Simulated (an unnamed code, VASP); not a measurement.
# ScFeC4N4 in VASP and in the unnamed code

INCAR

```
ALGO = Normal ; EDIFF = 1E-6
ENCUT = 700 ; GGA = PE
GGA_COMPAT = False ; ISIF = 2
ISMEAR = 0 ; ISPIN = 2
LASPH = True ; LCHARG = False
LMAXMIX = 4 ; LORBIT = 11
LREAL = False ; LWAVE = False
MAGMOM = 0 4 0 0 0 0 0 0 0 0 ; NBANDS = 46
NELM = 200 ; PREC = Accurate
SIGMA = 0.1
```

File KPOINTS:

```
k-points
0
Gamma
  4 4 4
```

Contents of POSCAR:

```
ScFeC4N4
1.0
    6.0367744100      0.0000000000      0.0000000000
    0.0000000000      6.0367744100      0.0000000000
    0.0000000000      0.0000000000      6.0367744100
Sc Fe C N
1 1 4 4
Direct
    0.5000000000      0.5000000000      0.5000000000
    0.0000000000      0.0000000000      0.0000000000
    0.1853481300      0.1853481300      0.1853481300
    0.1853481300      0.8146518700      0.8146518700
    0.8146518700      0.1853481300      0.8146518700
    0.8146518700      0.8146518700      0.1853481300
    0.2972456000      0.2972456000      0.2972456000
    0.2972456000      0.7027544000      0.7027544000
    0.7027544000      0.2972456000      0.7027544000
    0.7027544000      0.7027544000      0.2972456000
```

Input for the unnamed code:

```yaml
crystal:
  lattice:
    - [6.03677441, 0.0, 0.0]
    - [0.0, 6.03677441, 0.0]
    - [0.0, 0.0, 6.03677441]
  atoms:
    - { symbol: Sc, position: [0.5, 0.5, 0.5] }
    - { symbol: Fe, position: [0.0, 0.0, 0.0], spin: 4.0 }
    - { symbol: C, position: [0.18534813, 0.18534813, 0.18534813] }
    - { symbol: C, position: [0.18534813, 0.81465187, 0.81465187] }
    - { symbol: C, position: [0.81465187, 0.18534813, 0.81465187] }
    - { symbol: C, position: [0.81465187, 0.81465187, 0.18534813] }
    - { symbol: "N", position: [0.2972456, 0.2972456, 0.2972456] }
    - { symbol: "N", position: [0.2972456, 0.7027544, 0.7027544] }
    - { symbol: "N", position: [0.7027544, 0.2972456, 0.7027544] }
    - { symbol: "N", position: [0.7027544, 0.7027544, 0.2972456] }
basis:
  ecutwfc: 420
kpoints:
  mp_grid: { grid: [4, 4, 4] }
hamiltonian:
  xc: pbe
scf:
  occupations: { method: gaussian, width: 0.1 }
  lower_state_search: "off"
output:
  forces: true
  stress: true
  eigenvalues: true
  populations: true
magnetization:
  spin_polarized: true
```

Alike in both runs: task single point; functional PBE; k mesh 4 × 4 × 4; occupations gaussian, width 0.1 eV; collinear spin.

|  | VASP | unnamed code |
| --- | --- | --- |
| version | VASP 6.6.1 | unnamed code |
| potentials or method | VASP PAW PBE potentials, release 64 (Sc_sv, Fe_sv, C, N) | scalar-relativistic, plane waves, PAW |
| plane-wave cutoff (eV) | 700 | 420 |
| valence electrons in the cell | 63 | 63 |

```tsv
	VASP	unnamed code	unnamed code less VASP
gap on the k mesh at the Fermi level (eV)	0.63	0.63	+0.001
least direct gap on the mesh (eV)	0.63	0.63	+0.001
pressure (GPa)	0.1	-0.1	-0.24
rms of the force components (eV/Å)	1.087	0.907	-0.1803
net moment per atom (μB)	0.30	0.30	0.000
size of the moment on the site where the two differ most (μB)	2.14	2.02	-0.118
```

Site moments also hang on the region over which each program counts them. Atom by atom the forces differ by 0.182 eV/Å (rms over components).

Noted on VASP's run: the standard files for N, O and F lose accuracy on very short bonds.

How long it took:

- unnamed code: 60 s of wall time on 1 thread of an Arm Neoverse N1, started by `dft run input.yaml --threads 1 --pin off --max-ram 2560MiB --backend cpu --events-out ev --progress --plain --runs-dir out`.

Each run was timed once on a host shared with other jobs, which can slow it. A run may also have computed things that aren't shown. The unnamed code was a development build.
